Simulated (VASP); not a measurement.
# SnTe3 in VASP: notebook

The runs below take SnTe3 through single point, with PBE.

Everything below comes from runs of VASP 6.6.1. Logs are shortened: lines on timing, memory, paths and dates and some standing lists are left out, and cuts for length are marked.

### 1 The cell of the first run

The structure is tetragonal, space group I4mm (No. 107). The conventional cell has a = 5.461 Å, b = 5.461 Å, c = 7.722 Å, α = 90.00°, β = 90.00°, γ = 90.00°. Within 4.4 Å of Te (site symmetry 4mm) lie 8 Te at 3.34 Å and 6 Sn at 3.85 to 3.87 Å. Te (site symmetry 2mm) has 4 Sn at 3.34 to 3.35 Å and 10 Te at 3.34 to 3.86 Å within 4.4 Å. Within 4.4 Å of Sn (site symmetry 4mm) lie 14 Te at 3.34 to 3.87 Å.

### 2 Single point, PBE

INCAR

```
SYSTEM = SnTe3
  ALGO = Normal
  EDIFF = 1E-6
  ENCUT = 500
  GGA = PE
  GGA_COMPAT = .False.
  ISIF = 2
  ISMEAR = 0
  LASPH = .True.
  LCHARG = .False.
  LREAL = .False.
  LWAVE = .False.
  NBANDS = 24
  NELM = 120
  PREC = Accurate
  SIGMA = 0.1
```

KPOINTS

```
k-points
0
Gamma
  6 6 6
  0 0 0
```

POSCAR

```
SnTe3
1.0
    0.0000000000      3.8612190000      3.8612190000
    3.8612190000      0.0000000000      3.8612190000
    3.8612190000      3.8612190000      0.0000000000
Te Sn
3 1
Direct
    0.5000000000      0.5000000000      0.5000000000
    0.7500000000      0.7500000000      0.7500000000
    0.2500000000      0.2500000000      0.2500000000
    0.0012949278      0.0012949278     -0.0012949278
```

Potentials or basis: VASP PAW PBE potentials, release 64 (Te, Sn_d).

Run with:

```sh
> cat potpaw_PBE.64/Te/POTCAR potpaw_PBE.64/Sn_d/POTCAR > POTCAR
> mpirun -np 1 vasp_std > vasp.out
```

OUTCAR:

```text
SYSTEM = SnTe3
   EDIFF = 1E-6
   ENCUT = 500
   GGA = PE
   ISIF = 2
   ISMEAR = 0
   LASPH = .True.
   LREAL = .False.
   NELM = 120
   PREC = Accurate

 ion  position               nearest neighbor table
   1  0.500  0.500  0.500-   3 3.34   3 3.34   3 3.34   2 3.34   3 3.34   2 3.34   2 3.34   2 3.34

   2  0.750  0.750  0.750-   4 3.34   4 3.34   1 3.34   1 3.34   1 3.34   1 3.34   4 3.35   4 3.35

   3  0.250  0.250  0.250-   4 3.34   4 3.34   1 3.34   1 3.34   1 3.34   1 3.34   4 3.35   4 3.35

   4  0.001  0.001  0.999-   3 3.34   2 3.34   2 3.34   3 3.34   2 3.35   2 3.35   3 3.35   3 3.35

  LATTYP: Found a face centered cubic cell.
 ALAT       =     7.7224380000

  Lattice vectors:

 A1 = (   0.0000000000,   3.8612190000,   3.8612190000)
 A2 = (   3.8612190000,   0.0000000000,   3.8612190000)
 A3 = (   3.8612190000,   3.8612190000,   0.0000000000)

Analysis of symmetry for initial positions (statically):
=====================================================================
 Subroutine PRICEL returns:
 Original cell was already a primitive cell.

 Routine SETGRP: Setting up the symmetry group for a
 face centered cubic supercell.

 Subroutine GETGRP returns: Found  8 space group operations
 (whereof  8 operations were pure point group operations)
 out of a pool of 48 trial point group operations.

The static configuration has the point symmetry C_4v.

Analysis of symmetry for dynamics (positions and initial velocities):
=====================================================================
 Subroutine PRICEL returns:
 Original cell was already a primitive cell.

 Routine SETGRP: Setting up the symmetry group for a
 face centered cubic supercell.

 Subroutine GETGRP returns: Found  8 space group operations
 (whereof  8 operations were pure point group operations)
 out of a pool of 48 trial point group operations.

The dynamic configuration has the point symmetry C_4v.

 Subroutine INISYM returns: Found  8 space group operations
 (whereof  8 operations are pure point group operations),
 and found     1 'primitive' translations

----------------------------------------------------------------------------------------

                                     Primitive cell

  volume of cell :     115.1339

  direct lattice vectors                    reciprocal lattice vectors
     0.000000000  3.861219000  3.861219000    -0.129492785  0.129492785  0.129492785
     3.861219000  0.000000000  3.861219000     0.129492785 -0.129492785  0.129492785
     3.861219000  3.861219000  0.000000000     0.129492785  0.129492785 -0.129492785

  length of vectors
     5.460588277  5.460588277  5.460588277     0.224288082  0.224288082  0.224288082

  position of ions in fractional coordinates (direct lattice)
     0.500000000  0.500000000  0.500000000
     0.750000000  0.750000000  0.750000000
     0.250000000  0.250000000  0.250000000
     0.001294928  0.001294928  0.998705072

  ion indices of the primitive-cell ions
   primitive index   ion index
                 1           1
                 2           2
                 3           3
                 4           4

----------------------------------------------------------------------------------------

 KPOINTS: k-points

Automatic generation of k-mesh.
 Grid dimensions read from file:
 generate k-points for:    6    6    6

 Generating k-lattice:

  Cartesian coordinates                     Fractional coordinates (reciprocal lattice)
    -0.021582131  0.021582131  0.021582131     0.166666667  0.000000000  0.000000000
     0.021582131 -0.021582131  0.021582131     0.000000000  0.166666667  0.000000000
     0.021582131  0.021582131 -0.021582131     0.000000000  0.000000000  0.166666667

  Length of vectors
     0.037381347  0.037381347  0.037381347

  Shift w.r.t. Gamma in fractional coordinates (k-lattice)
     0.000000000  0.000000000  0.000000000

 Subroutine IBZKPT returns following result:
 ===========================================

 Found     30 irreducible k-points:

 Following reciprocal coordinates:
            Coordinates               Weight
  0.000000  0.000000  0.000000      1.000000
  0.166667  0.000000  0.000000      8.000000
  0.333333  0.000000  0.000000      8.000000
  0.500000  0.000000  0.000000      4.000000
  0.166667  0.166667  0.000000      2.000000
  0.000000  0.166667  0.166667      4.000000
[... 16 lines left out ...]
  0.500000  0.333333  0.166667      8.000000
  0.166667  0.500000  0.333333      8.000000
 [... further k-points ...]
   k-points           NKPTS =     30   k-points in BZ     NKDIM =     30   number of bands    NBANDS=     24
   number of dos      NEDOS =    301   number of ions     NIONS =      4
   total plane-waves  NPLWV =  64000
   dimension x,y,z NGX =    40 NGY =   40 NGZ =   40
   dimension x,y,z NGXF=    80 NGYF=   80 NGZF=   80
   ions per type =               3   1
   NGX,Y,Z   is equivalent  to a cutoff of  12.18, 12.18, 12.18 a.u.
   NGXF,Y,Z  is equivalent  to a cutoff of  24.36, 24.36, 24.36 a.u.
 SYSTEM =  SnTe3
   PREC   = accura    normal or accurate (medium, high low for compatibility)
   ISTART =      0    job   : 0-new  1-cont  2-samecut
   ICHARG =      2    charge: 1-file 2-atom 10-const
   ISPIN  =      1    spin polarized calculation?
   LNONCOLLINEAR =      F non collinear calculations
   LSORBIT =      F    spin-orbit coupling
   LASPH  =      T    aspherical Exc in radial PAW
   ENCUT  =  500.0 eV  36.75 Ry    6.06 a.u.   9.96  9.96  9.96*2*pi/ulx,y,z
   NELM   =    120;   NELMIN=  2; NELMDL= -5     # of ELM steps
   EDIFF  = 0.1E-05   stopping-criterion for ELM
   LREAL  =      F    real-space projection
   EDIFFG = 0.1E-04   stopping-criterion for IOM
   NSW    =      0    number of steps for IOM
   IBRION =     -1    ionic relax: 0-MD 1-quasi-New 2-CG
   NFREE  =      0    steps in history (QN), initial steepest desc. (CG)
   ISIF   =      2    stress and relaxation
   ISYM   =      2    0-nonsym 1-usesym 2-fastsym
   POTIM  = 0.5000    time-step for ionic-motion
   TEBEG  =    0.0;   TEEND  =   0.0 temperature during run
   PSTRESS=    0.0 pullay stress
   NELECT =      32.0000    total number of electrons
   NUPDOWN=      -1.0000    fix difference up-down
   EMIN   =  10.00;   EMAX   =-10.00  energy-range for DOS
   EFERMI =   0.00;   METHOD = LEGACY
   ISMEAR =     0;   SIGMA  =   0.10  broadening in eV -4-tet -1-fermi 0-gaus
   EFERMI_NEDOS =   21; number of points for ismear=-14 and -15
   IALGO  =     38    algorithm
   IMIX   =      4    mixing-type and parameters
     AMIX     =   0.40;   BMIX     =  1.00
     AMIX_MAG =   1.60;   BMIX_MAG =  1.00
  volume/ion in A,a.u.               =      28.78       194.24
  Fermi-wavevector in a.u.,A,eV,Ry     =   1.068375  2.018936 15.530032  1.141425
  Thomas-Fermi vector in A             =   2.204021
   LORBIT       =      0    0 simple, 1 ext, 2 COOP (PROOUT), +10 PAW based schemes
   GGA     = PE    functional components
   LHFCALC =     F    Hartree Fock is set to
   AEXX    =    0.0000 exact exchange contribution
   IVDW    =     0    specifies the selected vdW correction
   LEPSILON=     F    determine dielectric tensor
   LRPA    =     F    only Hartree local field effects (RPA)
 non-spin polarized calculation
 Gauss-broadening in eV      SIGMA  =   0.10
  energy-cutoff  :      500.00
  volume of cell :      115.13
 maximum number of plane-waves:      2954
   NGX = 19   NGY = 19   NGZ = 19

 number of electron      31.9999997 magnetization

 Free energy of the ion-electron system (eV)
  ---------------------------------------------------
  ext. energy  EPLUGINS =         0.00000000
  ---------------------------------------------------
  free energy    TOTEN  =       -12.61932596 eV

  energy without entropy =      -12.60017949  energy(sigma->0) =      -12.60975273

 E-fermi :   7.7149     XC(G=0): -10.0322

 val. band max:        7.7114571970   @ k =   0.3333   0.0000   0.0000
 cond. band min:       7.7603590383   @ k =   0.0000   0.5000   0.5000
 fundamental gap:      0.0489018413
 Fermi energy:         7.7149102763

 k-point     1 :       0.0000    0.0000    0.0000
  band No.  band energies     occupation
      1     -13.9066      2.00000
      2     -13.9066      2.00000
      3     -13.9066      2.00000
      4     -13.9031      2.00000
      5     -13.9031      2.00000
      6      -5.7465      2.00000
[... 16 lines left out ...]
     23      11.8047      0.00000
     24      17.8888      0.00000

 k-point     2 :       0.1667    0.0000    0.0000
  band No.  band energies     occupation
      1     -13.9069      2.00000
      2     -13.9064      2.00000
      3     -13.9064      2.00000
      4     -13.9032      2.00000
      5     -13.9031      2.00000
      6      -5.5734      2.00000
[... 16 lines left out ...]
     23      11.7145      0.00000
     24      17.0108      0.00000

 k-point     3 :       0.3333    0.0000    0.0000
  band No.  band energies     occupation
      1     -13.9074      2.00000
      2     -13.9061      2.00000
      3     -13.9061      2.00000
      4     -13.9031      2.00000
      5     -13.9031      2.00000
      6      -5.0846      2.00000
[... 16 lines left out ...]
     23      13.2532      0.00000
     24      15.7310      0.00000

 k-point     4 :       0.5000    0.0000    0.0000
  band No.  band energies     occupation
      1     -13.9076      2.00000
      2     -13.9059      2.00000
      3     -13.9059      2.00000
      4     -13.9031      2.00000
      5     -13.9031      2.00000
      6      -4.5944      2.00000
[... 16 lines left out ...]
     23      15.4024      0.00000
     24      15.4026      0.00000

 k-point     5 :       0.1667    0.1667    0.0000
  band No.  band energies     occupation
      1     -13.9072      2.00000
      2     -13.9062      2.00000
      3     -13.9062      2.00000
      4     -13.9033      2.00000
      5     -13.9030      2.00000
      6      -5.5154      2.00000
[... 16 lines left out ...]
     23      12.3743      0.00000
     24      17.0500      0.00000

 k-point     6 :       0.0000    0.1667    0.1667
  band No.  band energies     occupation
      1     -13.9072      2.00000
      2     -13.9062      2.00000
      3     -13.9062      2.00000
      4     -13.9033      2.00000
      5     -13.9030      2.00000
      6      -5.5154      2.00000
[... 16 lines left out ...]
     23      12.3741      0.00000
     24      17.0499      0.00000
[... 379 lines left out ...]
 k-point    21 :       0.5000    0.5000    0.0000
  band No.  band energies     occupation
      1     -13.9089      2.00000
      2     -13.9050      2.00000
      3     -13.9050      2.00000
      4     -13.9040      2.00000
      5     -13.9027      2.00000
      6      -3.8906      2.00000
[... 16 lines left out ...]
     23      13.2355      0.00000
     24      13.3219      0.00000

 k-point    22 :       0.0000    0.5000    0.5000
  band No.  band energies     occupation
      1     -13.9089      2.00000
      2     -13.9050      2.00000
      3     -13.9050      2.00000
      4     -13.9040      2.00000
      5     -13.9027      2.00000
      6      -3.8905      2.00000
[... 16 lines left out ...]
     23      13.2355      0.00000
     24      13.3219      0.00000

 k-point    23 :       0.5000    0.3333    0.1667
  band No.  band energies     occupation
      1     -13.9076      2.00000
      2     -13.9061      2.00000
      3     -13.9055      2.00000
      4     -13.9036      2.00000
      5     -13.9030      2.00000
      6      -4.6644      2.00000
[... 16 lines left out ...]
     23      14.6231      0.00000
     24      15.0736      0.00000

 k-point    24 :       0.1667    0.5000    0.3333
  band No.  band energies     occupation
      1     -13.9076      2.00000
      2     -13.9061      2.00000
      3     -13.9055      2.00000
      4     -13.9036      2.00000
      5     -13.9030      2.00000
      6      -4.6644      2.00000
[... 16 lines left out ...]
     23      14.6231      0.00000
     24      15.0730      0.00000

 [... further k-points ...]

------------------------ aborting loop because EDIFF is reached ----------------------------------------

  FORCE on cell =-STRESS in cart. coord.  units (eV):
  Direction    XX          YY          ZZ          XY          YZ          ZX
  --------------------------------------------------------------------------------------
  -------------------------------------------------------------------------------------
  Total        0.0782265      0.0782265      0.0779987      0.0000000     -0.0000000      0.0000000
  in kB        1.0885818      1.0885818      1.0854127      0.0000000     -0.0000000      0.0000000
  external PRESSURE =       1.0875254 kB  Pullay stress =       0.0000000 kB

 VOLUME and BASIS-vectors are now :
 -----------------------------------------------------------------------------
  energy-cutoff  :      500.00
  volume of cell :      115.13
      direct lattice vectors                 reciprocal lattice vectors
     0.000000000  3.861219000  3.861219000    -0.129492785  0.129492785  0.129492785
     3.861219000  0.000000000  3.861219000     0.129492785 -0.129492785  0.129492785
     3.861219000  3.861219000  0.000000000     0.129492785  0.129492785 -0.129492785

 POSITION                                       TOTAL-FORCE (eV/Angst)
 -----------------------------------------------------------------------------------
      3.86122      3.86122      3.86122         0.000000      0.000000      0.015266
      5.79183      5.79183      5.79183         0.000000      0.000000     -0.002887
      1.93061      1.93061      1.93061         0.000000      0.000000     -0.002887
      3.86122      3.86122      0.01000         0.000000      0.000000     -0.009492
 -----------------------------------------------------------------------------------
    total drift:                                0.000000      0.000000     -0.000014

  FREE ENERGIE OF THE ION-ELECTRON SYSTEM (eV)
  ---------------------------------------------------
  free  energy   TOTEN  =       -12.6193259639 eV

  energy  without entropy=      -12.6001794942  energy(sigma->0) =      -12.60975273
```

Wall time 1.8 min (1 thread of Intel Xeon 8481C, shared host); peak memory 0.27 GiB.

What came out:

- Free energy: -12.6193 eV
- Pressure: 0.1 GPa
- Largest force: 0.015 eV/Å
- Band gap on the k mesh: zero (bands 16 and 17 overlap by 2.22 eV)

Forces in eV/Å, atoms in the order of the input:
```
Te   0.000  0.000  0.015
Te   0.000  0.000 -0.003
Te   0.000  0.000 -0.003
Sn   0.000  0.000 -0.009
```

Levels at points of the mesh, in eV from the Fermi level:
| k point | band 14 | band 15 | band 16 | band 17 | band 18 | band 19 |
| --- | --- | --- | --- | --- | --- | --- |
| (0.00, 0.00, 0.00) | -3.29 | -3.29 | -1.83 | -1.83 | -1.83 | 3.09 |
| (0.50, 0.00, 0.00) | -2.02 | -1.93 | 0.39 | 0.39 | 1.28 | 1.82 |
| (0.50, 0.50, 0.00) | -0.58 | -0.58 | 0.05 | 0.17 | 0.17 | 2.12 |
| (0.00, 0.50, 0.50) | -0.58 | -0.58 | 0.05 | 0.17 | 0.17 | 2.12 |

Caveat: spin-orbit coupling is left out, which moves the levels of the heavy elements.

### 3 Single point, PBE

INCAR

```
SYSTEM = SnTe3
  ALGO = Normal
  EDIFF = 1E-6
  ENCUT = 500
  GGA = PE
  GGA_COMPAT = .FALSE.
  ISIF = 2
  ISMEAR = 0
  LASPH = .TRUE.
  LCHARG = .FALSE.
  LREAL = .FALSE.
  LWAVE = .FALSE.
  NBANDS = 24
  NELM = 120
  PREC = Accurate
  SIGMA = 0.1
```

KPOINTS

```
k-points
0
G
  6 6 6
  0 0 0
```

Edit POSCAR of step 2 so:

```diff
@@ -11,2 +11,2 @@
     0.2500000000      0.2500000000      0.2500000000
-    0.0012949278      0.0012949278     -0.0012949278
+    0.0000000000      0.0000000000      0.0000000000
```

Potentials or basis: VASP PAW PBE potentials, release 64 (Te, Sn_d).

Run with:

```sh
> cat potpaw_PBE.64/Te/POTCAR potpaw_PBE.64/Sn_d/POTCAR > POTCAR
> mpirun -np 1 vasp_std > vasp.out
```

Wall time 36 s (1 thread of Intel Xeon (Emerald Rapids), shared host); peak memory 0.25 GiB.

Results (log left out):

```
Free energy            : -12.6194 eV
Pressure               : 0.1 GPa
Band gap on the k mesh : zero (bands 16 and 17 overlap by 2.22 eV)
```

Levels at points of the mesh, in eV from the Fermi level:
```csv
k point,band 13,band 14,band 15,band 16,band 17,band 18,band 19,band 20
"(0.00, 0.00, 0.00)",-3.29,-3.29,-3.29,-1.83,-1.83,-1.83,3.09,3.09
"(0.50, 0.00, 0.00)",-3.41,-2.02,-1.93,0.39,0.39,1.28,1.82,1.82
"(0.50, 0.50, 0.00)",-0.94,-0.58,-0.58,0.05,0.17,0.17,2.12,3.30
```

Caveat: spin-orbit coupling is left out, which moves the levels of the heavy elements.

The gap in the log of VASP goes by the Fermi energy; the results here count the filled bands.